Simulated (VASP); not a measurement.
# Mo (Im-3m) in VASP: elastic constants with PBEsol

Aim: the elastic constants of Mo with PBEsol.

All numbers are computed with VASP 6.6.1; they aren't measurements. Logs are shortened: lines on timing, memory, paths and dates and some standing lists are left out, and cuts for length are marked.

## 1. The cell of the first run

The structure is cubic, space group Im-3m (No. 229). Conventional cell: a = 3.003 Å, b = 3.003 Å, c = 3.003 Å, α = 90.00°, β = 90.00°, γ = 90.00°. Within 3.4 Å of Mo (site symmetry m-3m) lie 14 Mo at 2.60 to 3.00 Å.

## 2. Elastic constants, PBEsol

INCAR reads:

```
PREC = Accurate
ENCUT = 500
EDIFF = 1E-8
ISMEAR = -1
SIGMA = 0.15
LREAL = False
LASPH = True
NELM = 120
ALGO = Normal
ISIF = 3
LWAVE = False
LCHARG = False
GGA = PS
IBRION = 6
NFREE = 2
POTIM = 0.015
NSW = 1
GGA_COMPAT = False
```

KPOINTS reads:

```
regular mesh
0
Gamma
  20 20 20
```

POSCAR reads:

```
Mo
1.0
   -1.5012507810      1.5012507810      1.5012507810
    1.5012507810     -1.5012507810      1.5012507810
    1.5012507810      1.5012507810     -1.5012507810
Mo
1
Direct
    0.0000000000      0.0000000000      0.0000000000
```

Potentials or basis: VASP PAW PBE potentials, release 64 (Mo_sv).

Run with:

```console
cat potpaw_PBE.64/Mo_sv/POTCAR > POTCAR
mpirun -np 1 vasp_std > vasp.out
```

OUTCAR:

```text
PREC = Accurate
   ENCUT = 500
   EDIFF = 1E-8
   ISMEAR = -1
   LREAL = False
   LASPH = True
   NELM = 120
   ISIF = 3
   GGA = PS
   IBRION = 6
   NFREE = 2
   POTIM = 0.015
   NSW = 1

 ion  position               nearest neighbor table
   1  0.000  0.000  0.000-

  LATTYP: Found a body centered cubic cell.
 ALAT       =     3.0025015620

  Lattice vectors:

 A1 = (  -1.5012507810,   1.5012507810,   1.5012507810)
 A2 = (   1.5012507810,  -1.5012507810,   1.5012507810)
 A3 = (   1.5012507810,   1.5012507810,  -1.5012507810)

Analysis of symmetry for initial positions (statically):
=====================================================================
 Subroutine PRICEL returns:
 Original cell was already a primitive cell.

 Routine SETGRP: Setting up the symmetry group for a
 body centered cubic supercell.

 Subroutine GETGRP returns: Found 48 space group operations
 (whereof 48 operations were pure point group operations)
 out of a pool of 48 trial point group operations.

The static configuration has the point symmetry O_h .

Analysis of symmetry for dynamics (positions and initial velocities):
=====================================================================
 Subroutine PRICEL returns:
 Original cell was already a primitive cell.

 Routine SETGRP: Setting up the symmetry group for a
 body centered cubic supercell.

 Subroutine GETGRP returns: Found 48 space group operations
 (whereof 48 operations were pure point group operations)
 out of a pool of 48 trial point group operations.

The dynamic configuration has the point symmetry O_h .

 Subroutine INISYM returns: Found 48 space group operations
 (whereof 48 operations are pure point group operations),
 and found     1 'primitive' translations

----------------------------------------------------------------------------------------

[... 338 lines left out ...]
      5       7.2360      2.00000
      6      13.2452      1.99998
      7      13.2452      1.99998
      8      13.2452      1.99998
      9      16.8350      0.00001
     10      16.8350      0.00001
     11      29.8950      0.00000
[... 309 lines left out ...]
 k-point    24 :       0.2500    0.1000    0.0000
  band No.  band energies     occupation
      1     -46.0189      2.00000
      2     -20.7018      2.00000
      3     -19.6884      2.00000
      4     -19.2972      2.00000
      5       9.6737      2.00000
      6      11.5414      2.00000
      7      13.1734      1.99999
      8      16.1028      0.00093
      9      17.5173      0.00000
     10      18.1160      0.00000
     11      29.9674      0.00000

 [... further k-points ...]

------------------------ aborting loop because EDIFF is reached ----------------------------------------

  FORCE on cell =-STRESS in cart. coord.  units (eV):
  Direction    XX          YY          ZZ          XY          YZ          ZX
  --------------------------------------------------------------------------------------
  -------------------------------------------------------------------------------------
  Total        3.8876080      3.8876080      3.8876080      0.0000000     -0.0000000      0.0000000
  in kB      460.2283000    460.2283000    460.2283000      0.0000000     -0.0000000      0.0000000
  external PRESSURE =     460.2283000 kB  Pullay stress =       0.0000000 kB
[... 16 lines left out ...]
  FREE ENERGIE OF THE ION-ELECTRON SYSTEM (eV)
  ---------------------------------------------------
  free  energy   TOTEN  =       -11.5655784596 eV

  energy  without entropy=      -11.5208066679  energy(sigma->0) =      -11.54319256

 INTERNAL STRAIN TENSORS FROM STRAINED CELLS
 ============================================

 INTERNAL STRAIN TENSOR FOR ION    1 for displacements in x,y,z  (eV/Angst):
          X           Y           Z          XY          YZ          ZX
  --------------------------------------------------------------------------------
  x    -0.00000     0.00000    -0.00000     0.00000    -0.00000    -0.00000
  y     0.00000     0.00000     0.00000    -0.00000     0.00000    -0.00000
  z    -0.00000     0.00000     0.00000    -0.00000     0.00000     0.00000

 INTERNAL STRAIN TENSORS FROM DISPLACED ATOMS
 ============================================

 INTERNAL STRAIN TENSOR FOR ION    1 for displacements in x,y,z  (eV/Angst):
          X           Y           Z          XY          YZ          ZX
  --------------------------------------------------------------------------------
  x     0.00000     0.00000     0.00000     0.00000     0.00000     0.00000
  y     0.00000     0.00000     0.00000     0.00000     0.00000     0.00000
  z     0.00000     0.00000     0.00000     0.00000     0.00000     0.00000

 Eigenvectors and eigenvalues of the dynamical matrix
 ----------------------------------------------------

   1 f/i=    0.000000 THz     0.000000 2PiTHz    0.000000 cm-1     0.000000 meV
             X         Y         Z           dx          dy          dz
      0.000000  0.000000  0.000000     0.806405   -0.591364    0.000000

   2 f/i=    0.000000 THz     0.000000 2PiTHz    0.000000 cm-1     0.000000 meV
             X         Y         Z           dx          dy          dz
      0.000000  0.000000  0.000000    -0.591364   -0.806405    0.000000

   3 f/i=    0.000000 THz     0.000000 2PiTHz    0.000000 cm-1     0.000000 meV
             X         Y         Z           dx          dy          dz
      0.000000  0.000000  0.000000     0.000000    0.000000    1.000000

--------------------------------------------------------------------------------------------------------

 ELASTIC MODULI CONTR FROM IONIC RELAXATION (kBar)
 Direction    XX          YY          ZZ          XY          YZ          ZX
 --------------------------------------------------------------------------------
 XX           0.0000      0.0000      0.0000      0.0000      0.0000      0.0000
 YY           0.0000      0.0000      0.0000      0.0000      0.0000      0.0000
 ZZ           0.0000      0.0000      0.0000      0.0000      0.0000      0.0000
 XY           0.0000      0.0000      0.0000      0.0000      0.0000      0.0000
 YZ           0.0000      0.0000      0.0000      0.0000      0.0000      0.0000
 ZX           0.0000      0.0000      0.0000      0.0000      0.0000      0.0000
 --------------------------------------------------------------------------------

 TOTAL ELASTIC MODULI (kBar)
 Direction    XX          YY          ZZ          XY          YZ          ZX
 --------------------------------------------------------------------------------
 XX        6850.2799   2719.7271   2719.7271      0.0000      0.0000     -0.0000
 YY        2719.7271   6850.2799   2719.7271     -0.0000      0.0000      0.0000
 ZZ        2719.7271   2719.7271   6850.2799      0.0000      0.0000      0.0000
 XY           0.0000     -0.0000      0.0000   1622.2270      0.0000      0.0000
 YZ           0.0000      0.0000      0.0000      0.0000   1622.2270      0.0000
 ZX          -0.0000      0.0000      0.0000      0.0000      0.0000   1622.2270
 --------------------------------------------------------------------------------
```

Run time: 11 min. Hardware: 1 thread of Intel Xeon 6975P-C (Granite Rapids), shared host; peak memory 0.63 GiB.

Results:

```
Elastic constants C11, C12, C44 : 731, 318, 162 GPa
Voigt bulk modulus              : 456 GPa
```

Elastic tensor in Voigt notation (GPa, in the Cartesian axes of the cell as first typed):
```
731 318 318   0   0   0
318 731 318   0   0   0
318 318 731   0   0   0
  0   0   0 162   0   0
  0   0   0   0 162   0
  0   0   0   0   0 162
```

Clamped-ion elastic tensor (GPa):
```
731 318 318   0   0   0
318 731 318   0   0   0
318 318 731   0   0   0
  0   0   0 162   0   0
  0   0   0   0 162   0
  0   0   0   0   0 162
```

Pressure term: the cell is under a pressure of 46.0 GPa, the mean of the first three numbers on OUTCAR's first "in kB" line. With IBRION = 6, VASP's tables follow a convention in which the nine constants of the upper-left block (C11, C12, …, C33) lack the cell's pressure, while stability, moduli and sound speeds follow from the slopes of stress against strain, which include it. So 46.0 GPa was added to those nine, and the others, such as C44, are unchanged. That makes C11 731 GPa in place of 685, and the Voigt bulk modulus 456 GPa in place of 410. The table in the OUTCAR excerpt is as VASP printed it.

Caveat: the cell is under stress, which shifts elastic constants; the PAW data sets were made with another functional, which shifts forces and pressure a little.
